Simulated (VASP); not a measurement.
Set up this calculation in VASP 6.6.1, as the native input.

* Task: single point
* Functional: r2SCAN
* Potentials or basis: VASP PAW PBE potentials, release 64 (In_d, Sb)
* Cutoff: 550 eV
* k mesh: 3 × 3 × 3
* Occupations: fermi-dirac, width 0.01 eV
* Spin: no spin polarisation
* Dipole correction: no
* Further INCAR settings: ALGO = Normal; EDIFF = 1e-06; NBANDS = 22

Crystal: InSb3.

```xyz
4
Lattice="4.9309 0.0000 0.0000 0.0000 4.9309 0.0000 0.0000 0.0000 4.9309" Properties=species:S:1:pos:R:3 pbc="T T T"
In    0.0000    0.0000    0.0000
Sb    2.4654    0.0000    0.0000
Sb    0.0000    0.0000    2.4654
Sb    0.0000    2.4654    0.0000
```

These files were run (other wordings do the same):

POSCAR

```
InSb3
1.0
    4.9308920656      0.0000000000      0.0000000000
    0.0000000000      4.9308920656      0.0000000000
    0.0000000000      0.0000000000      4.9308920656
In Sb
1 3
Direct
    0.0000000000      0.0000000000      0.0000000000
    0.5000000000      0.0000000000      0.0000000000
    0.0000000000      0.0000000000      0.5000000000
    0.0000000000      0.5000000000      0.0000000000
```

INCAR.step1

```
SYSTEM = InSb3
ALGO = Normal
EDIFF = 1E-5
ENCUT = 550
GGA = PE
GGA_COMPAT = .FALSE.
ISMEAR = -1
LASPH = .TRUE.
LCHARG = .FALSE.
LREAL = .FALSE.
LWAVE = .TRUE.
NBANDS = 22
NELM = 120
PREC = Accurate
SIGMA = 0.01
```

INCAR.step2

```
SYSTEM = InSb3
ALGO = Normal
EDIFF = 1E-6
ENCUT = 550
GGA_COMPAT = .FALSE.
ISIF = 2
ISMEAR = -1
ISTART = 1
LASPH = .TRUE.
LCHARG = .FALSE.
LMIXTAU = .TRUE.
LREAL = .FALSE.
LWAVE = .FALSE.
METAGGA = R2SCAN
NBANDS = 22
NELM = 120
PREC = Accurate
SIGMA = 0.01
```

KPOINTS

```
k-points
0
G
  3 3 3
  0 0 0
```

Potentials or basis: VASP PAW PBE potentials, release 64 (In_d, Sb).

The run is started by

```bash
$ cat potpaw_PBE.64/In_d/POTCAR potpaw_PBE.64/Sb/POTCAR > POTCAR
$ cp INCAR.step1 INCAR
$ mpirun -np 1 vasp_std > vasp.out
$ cp INCAR.step2 INCAR
$ mpirun -np 1 vasp_std > vasp.out
```

Results of the run:

```yaml
Pressure: 30.1 GPa
Band_gap_on_the_k_mesh: zero (bands 14 and 15 overlap by 0.86 eV)
```

Caveat: the k points lie up to 0.42 Å⁻¹ apart, too coarse for converged energies and pressures of a metal; the PAW data sets were made with another functional, which shifts forces and pressure a little; spin-orbit coupling is left out, which moves the levels of the heavy elements.

Wall time 78 s on 1 thread of Intel Xeon 8481C, on a shared host, peak memory 0.26 GiB.
